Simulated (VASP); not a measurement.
# GaAs (F-43m) in VASP: notebook, part 2 of 2

VASP 6.6.1. Earlier steps stand in the parts before.

## (3) Relaxation of cell and atoms, r2SCAN, target pressure 2 GPa, at which the enthalpy is minimised

This run uses another cell than the first one, of 22.75 Å³/atom.

File POSCAR:

```
GaAs
1.0
    0.0000000000      2.8334677913      2.8334677913
    2.8334677913      0.0000000000      2.8334677913
    2.8334677913      2.8334677913      0.0000000000
Ga As
1 1
Direct
    0.0000000000      0.0000000000      0.0000000000
    0.7500000000      0.7500000000      0.7500000000
```

File INCAR.step1:

```
ALGO     = Normal         # electronic algorithm
EDIFF    = 1E-5           # SCF threshold, eV
EDIFFG   = -0.005         # ionic threshold
ENCUT    = 550            # plane-wave cutoff, eV
GGA      = PE             # functional
GGA_COMPAT= F            
IBRION   = 2              # ionic algorithm
ISIF     = 3              # what is computed and relaxed
ISMEAR   = 0              # smearing method
LASPH    = T              # aspherical terms in the spheres
LCHARG   = F              # write CHGCAR
LREAL    = F              # projectors in reciprocal space
LWAVE    = T              # write WAVECAR
NELM     = 120            # most SCF steps
NELMIN   = 4            
NSW      = 100            # ionic steps
PREC     = Accurate       # precision mode
SIGMA    = 0.01           # smearing width, eV
```

File INCAR.step2:

```
ALGO     = Normal         # electronic algorithm
EDIFF    = 1E-7           # SCF threshold, eV
EDIFFG   = -0.002         # ionic threshold
ENCUT    = 550            # plane-wave cutoff, eV
GGA_COMPAT= F            
IBRION   = 2              # ionic algorithm
ISIF     = 3              # what is computed and relaxed
ISMEAR   = 0              # smearing method
ISTART   = 1            
LASPH    = T              # aspherical terms in the spheres
LCHARG   = F              # write CHGCAR
LMIXTAU  = T            
LREAL    = F              # projectors in reciprocal space
LWAVE    = F              # write WAVECAR
METAGGA  = R2SCAN         # meta-GGA
NELM     = 120            # most SCF steps
NELMIN   = 4            
NSW      = 100            # ionic steps
PREC     = Accurate       # precision mode
PSTRESS  = 20.0         
SIGMA    = 0.01           # smearing width, eV
```

File KPOINTS:

```
k-points
0
Gamma
  8 8 8
```

Potentials or basis: VASP PAW PBE potentials, release 64 (Ga_d, As).

On the command line:

```bash
$ cat potpaw_PBE.64/Ga_d/POTCAR potpaw_PBE.64/As/POTCAR > POTCAR
$ cp INCAR.step1 INCAR
$ mpirun -np 1 vasp_std > vasp.out
$ cp INCAR.step2 INCAR
$ mpirun -np 1 vasp_std > vasp.out
```

OUTCAR:

```text
EDIFF = 1E-7
   EDIFFG = -0.002
   ENCUT = 550
   IBRION = 2
   ISIF = 3
   ISMEAR = 0
   ISTART = 1
   LASPH = T
   LREAL = F
   METAGGA = R2SCAN
   NELM = 120
   NELMIN = 4
   NSW = 100
   PREC = Accurate
   PSTRESS = 20.0

 ion  position               nearest neighbor table
   1  0.000  0.000  0.000-   2 2.45   2 2.45   2 2.45   2 2.45
   2  0.750  0.750  0.750-   1 2.45   1 2.45   1 2.45   1 2.45

  LATTYP: Found a face centered cubic cell.
 ALAT       =     5.6669355826

  Lattice vectors:

 A1 = (   0.0000000000,   2.8334677913,   2.8334677913)
 A2 = (   2.8334677913,   0.0000000000,   2.8334677913)
 A3 = (   2.8334677913,   2.8334677913,   0.0000000000)

Analysis of symmetry for initial positions (statically):
=====================================================================
[... 222 lines left out ...]
      1     -11.3026      2.00000
      2     -11.3026      2.00000
      3     -11.3026      2.00000
      4     -11.2033      2.00000
      5     -11.2033      2.00000
      6      -9.4644      2.00000
      7       3.9946      2.00000
      8       3.9946      2.00000
      9       3.9946      2.00000
     10       5.2570      0.00000
     11       8.0410      0.00000
     12       8.0410      0.00000
     13       8.0410      0.00000
[... 481 lines left out ...]
--------------------------------------- Ionic step        5  -------------------------------------------

 number of electron      18.0000008 magnetization

 Free energy of the ion-electron system (eV)
  ---------------------------------------------------
  ext. energy  EPLUGINS =         0.00000000
  ---------------------------------------------------
  free energy    TOTEN  =       -27.04628000 eV

  energy without entropy =      -27.04628000  energy(sigma->0) =      -27.04628000

 E-fermi :   3.9097     XC(G=0): -10.3418

 val. band max:        3.8508567202   @ k =   0.0000   0.0000   0.0000
 cond. band min:       4.9922405492   @ k =   0.0000   0.0000   0.0000
 fundamental gap:      1.1413838290
 Fermi energy:         3.9097393339

 k-point     1 :       0.0000    0.0000    0.0000
  band No.  band energies     occupation
      1     -11.4179      2.00000
      2     -11.4179      2.00000
      3     -11.4179      2.00000
      4     -11.3230      2.00000
      5     -11.3230      2.00000
      6      -9.4946      2.00000
      7       3.8509      2.00000
      8       3.8509      2.00000
      9       3.8509      2.00000
     10       4.9922      0.00000
     11       7.8948      0.00000
     12       7.8948      0.00000
     13       7.8948      0.00000
[... 401 lines left out ...]
  energy  without entropy=      -27.0462800047  energy(sigma->0) =      -27.04628000

  enthalpy is  TOTEN    =       -26.4923301607 eV   P V=        0.5539498440

 reached required accuracy - stopping structural energy minimisation
```

OSZICAR.step1:

```text
N       E                     dE             d eps       ncg     rms          rms(c)
DAV:   1     0.816998715188E+02    0.81700E+02   -0.95582E+03   762   0.194E+03
DAV:   2    -0.209082234241E+01   -0.83791E+02   -0.80886E+02   814   0.338E+02
DAV:   3    -0.830220466901E+01   -0.62114E+01   -0.61793E+01   954   0.760E+01
DAV:   4    -0.841031828120E+01   -0.10811E+00   -0.10808E+00   828   0.111E+01
[... 52 lines left out ...]
       N       E                     dE             d eps       ncg     rms          rms(c)
DAV:   1    -0.827113250675E+01   -0.17881E-04   -0.19575E-04   974   0.280E-01    0.216E-02
DAV:   2    -0.827112123856E+01    0.11268E-04   -0.21165E-05   614   0.108E-01    0.987E-03
DAV:   3    -0.827111832912E+01    0.29094E-05   -0.37438E-06   377   0.393E-02    0.212E-03
DAV:   4    -0.827111799016E+01    0.33896E-06   -0.65182E-07   377   0.114E-02
   8 F= -.82711180E+01 E0= -.82711180E+01  d E =-.147458E-04
```

Run time: 4.5 min. Hardware: 1 thread of Intel Xeon (Emerald Rapids), shared host; peak memory 0.21 GiB.

Results:

| Property | Result |
| --- | --- |
| Free energy | -27.0463 eV |
| Relaxed volume | 22.19 Å³/atom |
| Relaxed cell | a = 3.974 Å, b = 3.974 Å, c = 3.974 Å, α = 60.00°, β = 60.00°, γ = 60.00° |
| Space group after relaxing (to 0.1 Å) | F-43m (No. 216) |
| Energy change on relaxing (the run minimises the enthalpy) | +3.5 meV/atom |
| Ionic steps | 5 |
| Pressure after relaxing | 2.0 GPa |
| Band gap on the k mesh | 1.14 eV |

Step by step:
| step | energy change (eV) | largest force (eV/Å) | pressure (GPa) | volume (Å³) |
| --- | --- | --- | --- | --- |
| 1 | 0.0000 | 0.0000 | 0.08 | 45.50 |
| 2 | 0.0174 | 0.0000 | 3.23 | 43.73 |
| 3 | 0.0072 | 0.0000 | 2.03 | 44.35 |
| 4 | 0.0069 | 0.0000 | 1.98 | 44.38 |
| 5 | 0.0069 | 0.0000 | 2.00 | 44.38 |

Final structure:
```
Ga As
1.0
     0.00000    2.81000    2.81000
     2.81000    0.00000    2.81000
     2.81000    2.81000    0.00000
Ga As
1 1
Cartesian
  5.6200 2.8100 2.8100
  4.2150 4.2150 4.2150
```

Caveat: the cell is relaxed towards a set pressure, so the run minimises the enthalpy, not the energy; the PAW data sets were made with another functional, which shifts forces and pressure a little. A k mesh can miss the band edges.
